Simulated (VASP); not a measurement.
# C (R-3m) in VASP: single point with HSE06

Aim: the single point of C with HSE06.

All numbers are computed with VASP 6.6.1; they aren't measurements. Logs are shortened: lines on timing, memory, paths and dates and some standing lists are left out, and cuts for length are marked.

### 1 The cell of the first run

Symmetry: R-3m, No. 166, trigonal system. Conventional cell: a = 2.492 Å, b = 2.492 Å, c = 6.173 Å, α = 90.00°, β = 90.00°, γ = 120.00°. Within 2.0 Å of C (site symmetry 3m) lie 4 C at 1.53 to 1.54 Å.

### 2 Single point, HSE06 (epitaxial 111 strain -1.0%)

Input file POSCAR:

```
C
1.0
    0.0130558426      1.7753787438      1.7753787438
    1.7753787438      0.0130558426      1.7753787438
    1.7753787438      1.7753787438      0.0130558426
C
2
Direct
    0.0000703803      0.0000703803      0.0000703803
    0.2499296197      0.2499296197      0.2499296197
```

Input file INCAR.step1:

```
SYSTEM = C
ALGO = Normal
EDIFF = 1E-5
ENCUT = 520
GGA = PE
ISIF = 2
ISMEAR = 0
LASPH = .True.
LCHARG = .False.
LREAL = .False.
LWAVE = .True.
NBANDS = 11
NELM = 100
PREC = Accurate
SIGMA = 0.01
```

Input file INCAR.step2:

```
SYSTEM = C
ALGO = Normal
EDIFF = 1E-6
ENCUT = 520
GGA = PE
HFSCREEN = 0.2079
ISIF = 2
ISMEAR = 0
ISTART = 1
LASPH = .True.
LCHARG = .False.
LHFCALC = .True.
LREAL = .False.
LWAVE = .False.
NBANDS = 11
NELM = 100
PREC = Accurate
PRECFOCK = Normal
SIGMA = 0.01
```

Input file KPOINTS:

```
k-points
0
Gamma
  8 8 8
  0 0 0
```

Potentials or basis: VASP PAW PBE potentials, release 64 (C).

The run is started by

```bash
$ cat potpaw_PBE.64/C/POTCAR > POTCAR
$ cp INCAR.step1 INCAR
$ mpirun -np 1 vasp_std > vasp.out
$ cp INCAR.step2 INCAR
$ mpirun -np 1 vasp_std > vasp.out
```

OUTCAR:

```text
SYSTEM = C
   EDIFF = 1E-6
   ENCUT = 520
   GGA = PE
   HFSCREEN = 0.2079
   ISIF = 2
   ISMEAR = 0
   ISTART = 1
   LASPH = .True.
   LHFCALC = .True.
   LREAL = .False.
   NELM = 100
   PREC = Accurate
   PRECFOCK = Normal

 ion  position               nearest neighbor table
   1  0.000  0.000  0.000-   2 1.53   2 1.53   2 1.53   2 1.54
   2  0.250  0.250  0.250-   1 1.53   1 1.53   1 1.53   1 1.54

  LATTYP: Found a trigonal (rhomboedric) cell.
 ALAT       =     2.5107986424
 COS(alpha) =     0.5073401169

  Lattice vectors:

 A1 = (   0.0130558426,   1.7753787438,   1.7753787438)
 A2 = (   1.7753787438,   0.0130558426,   1.7753787438)
 A3 = (   1.7753787438,   1.7753787438,   0.0130558426)

Analysis of symmetry for initial positions (statically):
=====================================================================
 Subroutine PRICEL returns:
 Original cell was already a primitive cell.

 Routine SETGRP: Setting up the symmetry group for a
 trigonal (rhombohedral) supercell.

 Subroutine GETGRP returns: Found 12 space group operations
 (whereof  6 operations were pure point group operations)
 out of a pool of 12 trial point group operations.

The static configuration has the point symmetry C_3v.
 The point group associated with its full space group is D_3d.

Analysis of symmetry for dynamics (positions and initial velocities):
=====================================================================
 Subroutine PRICEL returns:
 Original cell was already a primitive cell.

 Routine SETGRP: Setting up the symmetry group for a
 trigonal (rhombohedral) supercell.

 Subroutine GETGRP returns: Found 12 space group operations
 (whereof  6 operations were pure point group operations)
 out of a pool of 12 trial point group operations.

The dynamic configuration has the point symmetry C_3v.
 The point group associated with its full space group is D_3d.

 Subroutine INISYM returns: Found 12 space group operations
 (whereof  6 operations are pure point group operations),
 and found     1 'primitive' translations

----------------------------------------------------------------------------------------

                                     Primitive cell

  volume of cell :      11.0684

  direct lattice vectors                    reciprocal lattice vectors
     0.013055843  1.775378744  1.775378744    -0.284755832  0.282677071  0.282677071
     1.775378744  0.013055843  1.775378744     0.282677071 -0.284755832  0.282677071
     1.775378744  1.775378744  0.013055843     0.282677071  0.282677071 -0.284755832

  length of vectors
     2.510798642  2.510798642  2.510798642     0.490814157  0.490814157  0.490814157

  position of ions in fractional coordinates (direct lattice)
     0.000070380  0.000070380  0.000070380
     0.249929620  0.249929620  0.249929620

  ion indices of the primitive-cell ions
   primitive index   ion index
                 1           1
                 2           2

----------------------------------------------------------------------------------------

 KPOINTS: k-points

Automatic generation of k-mesh.
 Grid dimensions read from file:
 generate k-points for:    8    8    8

 Generating k-lattice:

  Cartesian coordinates                     Fractional coordinates (reciprocal lattice)
    -0.035594479  0.035334634  0.035334634     0.125000000 -0.000000000 -0.000000000
     0.035334634 -0.035594479  0.035334634    -0.000000000  0.125000000 -0.000000000
     0.035334634  0.035334634 -0.035594479    -0.000000000 -0.000000000  0.125000000

  Length of vectors
     0.061351770  0.061351770  0.061351770

  Shift w.r.t. Gamma in fractional coordinates (k-lattice)
     0.000000000  0.000000000  0.000000000

 Subroutine IBZKPT returns following result:
 ===========================================

 Found     65 irreducible k-points:

 Following reciprocal coordinates:
            Coordinates               Weight
  0.000000  0.000000  0.000000      1.000000
  0.125000  0.000000 -0.000000      6.000000
  0.250000  0.000000 -0.000000      6.000000
  0.375000  0.000000 -0.000000      6.000000
  0.500000  0.000000 -0.000000      3.000000
  0.125000  0.125000 -0.000000      6.000000
[... 16 lines left out ...]
  0.250000  0.125000  0.125000      6.000000
  0.375000  0.125000  0.125000      6.000000
 [... further k-points ...]
   k-points           NKPTS =     65   k-points in BZ     NKDIM =    512   number of bands    NBANDS=     11
   number of dos      NEDOS =    301   number of ions     NIONS =      2
   total plane-waves  NPLWV =   8000
   dimension x,y,z NGX =    20 NGY =   20 NGZ =   20
   dimension x,y,z NGXF=    40 NGYF=   40 NGZF=   40
   ions per type =               2
   NGX,Y,Z   is equivalent  to a cutoff of  13.24, 13.24, 13.24 a.u.
   NGXF,Y,Z  is equivalent  to a cutoff of  26.48, 26.48, 26.48 a.u.
 SYSTEM =  C
   PREC   = accura    normal or accurate (medium, high low for compatibility)
   ISTART =      1    job   : 0-new  1-cont  2-samecut
   ICHARG =      0    charge: 1-file 2-atom 10-const
   ISPIN  =      1    spin polarized calculation?
   LNONCOLLINEAR =      F non collinear calculations
   LSORBIT =      F    spin-orbit coupling
   LASPH  =      T    aspherical Exc in radial PAW
   ENCUT  =  520.0 eV  38.22 Ry    6.18 a.u.   4.67  4.67  4.67*2*pi/ulx,y,z
   NELM   =    100;   NELMIN=  2; NELMDL=  0     # of ELM steps
   EDIFF  = 0.1E-05   stopping-criterion for ELM
   LREAL  =      F    real-space projection
   EDIFFG = 0.1E-04   stopping-criterion for IOM
   NSW    =      0    number of steps for IOM
   IBRION =     -1    ionic relax: 0-MD 1-quasi-New 2-CG
   NFREE  =      0    steps in history (QN), initial steepest desc. (CG)
   ISIF   =      2    stress and relaxation
   ISYM   =      3    0-nonsym 1-usesym 2-fastsym
   POTIM  = 0.5000    time-step for ionic-motion
   TEBEG  =    0.0;   TEEND  =   0.0 temperature during run
   PSTRESS=    0.0 pullay stress
   NELECT =       8.0000    total number of electrons
   NUPDOWN=      -1.0000    fix difference up-down
   EMIN   =  10.00;   EMAX   =-10.00  energy-range for DOS
   EFERMI =   0.00;   METHOD = LEGACY
   ISMEAR =     0;   SIGMA  =   0.01  broadening in eV -4-tet -1-fermi 0-gaus
   EFERMI_NEDOS =   21; number of points for ismear=-14 and -15
   IALGO  =     38    algorithm
   IMIX   =      1    mixing-type and parameters
     AMIX     =   0.40;   BMIX     =  1.00
     AMIX_MAG =   1.60;   BMIX_MAG =  1.00
  volume/ion in A,a.u.               =       5.53        37.35
  Fermi-wavevector in a.u.,A,eV,Ry     =   1.469184  2.776355 29.368197  2.158502
  Thomas-Fermi vector in A             =   2.584592
   LORBIT       =      0    0 simple, 1 ext, 2 COOP (PROOUT), +10 PAW based schemes
   GGA     = PE    functional components
   LHFCALC =     T    Hartree Fock is set to
   PRECFOCK=normal    Normal, Fast or Accurate (Low or Medium for compatibility)
   ENCUT4O =  -1.0   cutoff for four orbital integrals eV
   NKREDX  =     1    reduce k-point grid by
   NKREDY  =     1    reduce k-point grid by
   NKREDZ  =     1    reduce k-point grid by
   AEXX    =    0.2500 exact exchange contribution
   HFSCREEN=    0.2079 screening length (either q_TF or 0.3 A-1)
   HFSCREENC=   0.2079 screening length for correlation (either q_TF or 0.3 A-1)
   ENCUTFOCK=  -1.0 apply spherical cutoff to Coloumb kernel
   IVDW    =     0    specifies the selected vdW correction
   LEPSILON=     F    determine dielectric tensor
   LRPA    =     F    only Hartree local field effects (RPA)
 non-spin polarized calculation
 Gauss-broadening in eV      SIGMA  =   0.01
  energy-cutoff  :      520.00
  volume of cell :       11.07
 maximum number of plane-waves:       306
  NGX = 16; NGY = 16; NGZ = 16

 number of electron       7.9999999 magnetization

 Free energy of the ion-electron system (eV)
  ---------------------------------------------------
  ext. energy  EPLUGINS =         0.00000000
  ---------------------------------------------------
  free energy    TOTEN  =       -21.04751063 eV

  energy without entropy =      -21.04751063  energy(sigma->0) =      -21.04751063

 E-fermi :   9.6652     XC(G=0): -10.9178

 val. band max:        9.4752723352   @ k =   0.0000   0.0000   0.0000
 cond. band min:      14.7999643955   @ k =   0.3750   0.3750   0.0000
 fundamental gap:      5.3246920603
 Fermi energy:         9.6651995067

 k-point     1 :       0.0000    0.0000    0.0000
  band No.  band energies     occupation
      1     -14.4184      2.00000
      2       9.4505      2.00000
      3       9.4753      2.00000
      4       9.4753      2.00000
      5      16.2750      0.00000
      6      16.6281      0.00000
      7      16.6281      0.00000
      8      25.3337      0.00000
      9      30.6513      0.00000
     10      38.0558      0.00000
     11      38.0558      0.00000

 k-point     2 :       0.1250    0.0000   -0.0000
  band No.  band energies     occupation
      1     -13.9406      2.00000
      2       6.8457      2.00000
      3       8.7309      2.00000
      4       8.7519      2.00000
      5      17.2631      0.00000
      6      17.5773      0.00000
      7      17.9259      0.00000
      8      25.6931      0.00000
      9      31.3997      0.00000
     10      34.6905      0.00000
     11      34.8657      0.00000

 k-point     3 :       0.2500    0.0000   -0.0000
  band No.  band energies     occupation
      1     -12.5201      2.00000
      2       2.1711      2.00000
      3       7.5028      2.00000
      4       7.5059      2.00000
      5      18.7586      0.00000
      6      19.0489      0.00000
      7      19.3044      0.00000
      8      26.5489      0.00000
      9      32.2542      0.00000
     10      33.5510      0.00000
     11      33.8326      0.00000
[... 267 lines left out ...]
 k-point    23 :       0.2500    0.1250    0.1250
  band No.  band energies     occupation
      1     -13.1649      2.00000
      2       5.0293      2.00000
      3       5.8597      2.00000
      4       8.6291      2.00000
      5      17.9228      0.00000
      6      19.1396      0.00000
      7      19.4268      0.00000
      8      25.6709      0.00000
      9      32.0819      0.00000
     10      32.2483      0.00000
     11      34.6910      0.00000

 k-point    24 :       0.3750    0.1250    0.1250
  band No.  band energies     occupation
      1     -11.4544      2.00000
      2       0.8846      2.00000
      3       4.5241      2.00000
      4       7.3951      2.00000
      5      19.4374      0.00000
      6      19.8845      0.00000
      7      20.7769      0.00000
      8      26.0442      0.00000
      9      31.8989      0.00000
     10      32.6071      0.00000
     11      35.7640      0.00000

 [... further k-points ...]

------------------------ aborting loop because EDIFF is reached ----------------------------------------

  FORCE on cell =-STRESS in cart. coord.  units (eV):
  Direction    XX          YY          ZZ          XY          YZ          ZX
  --------------------------------------------------------------------------------------
  -------------------------------------------------------------------------------------
  Total        0.2887037      0.2887037      0.2887037     -0.3153779     -0.3153779     -0.3153779
  in kB       41.7904518     41.7904518     41.7904518    -45.6515903    -45.6515903    -45.6515903
  external PRESSURE =      41.7904518 kB  Pullay stress =       0.0000000 kB

 VOLUME and BASIS-vectors are now :
 -----------------------------------------------------------------------------
  energy-cutoff  :      520.00
  volume of cell :       11.07
      direct lattice vectors                 reciprocal lattice vectors
     0.013055843  1.775378744  1.775378744    -0.284755832  0.282677071  0.282677071
     1.775378744  0.013055843  1.775378744     0.282677071 -0.284755832  0.282677071
     1.775378744  1.775378744  0.013055843     0.282677071  0.282677071 -0.284755832

 POSITION                                       TOTAL-FORCE (eV/Angst)
 -----------------------------------------------------------------------------------
      0.00025      0.00025      0.00025         0.010510      0.010510      0.010510
      0.89070      0.89070      0.89070        -0.010510     -0.010510     -0.010510
 -----------------------------------------------------------------------------------
    total drift:                                0.000000      0.000000      0.000000

  FREE ENERGIE OF THE ION-ELECTRON SYSTEM (eV)
  ---------------------------------------------------
  free  energy   TOTEN  =       -21.0475106302 eV

  energy  without entropy=      -21.0475106302  energy(sigma->0) =      -21.04751063
```

Run time: 24 min. Hardware: 1 thread of Intel Xeon Platinum 8259CL at 2.50GHz (Skylake/Cascade Lake), shared host; peak memory 0.22 GiB.

What came out:

```yaml
Free_energy: -21.0475 eV
Pressure: 4.2 GPa
Largest_force: 0.018 eV/Å
Band_gap_on_the_k_mesh: 5.32 eV (least direct gap 6.80 eV)
```

Forces in eV/Å, atoms in the order of the input:
```
C    0.011  0.011  0.011
C   -0.011 -0.011 -0.011
```

Caveat: the cell differs from its parent crystal (epitaxial 111 strain -1.0%); the cell stands under pressure; the PAW data sets were made with another functional, which shifts forces and pressure a little.
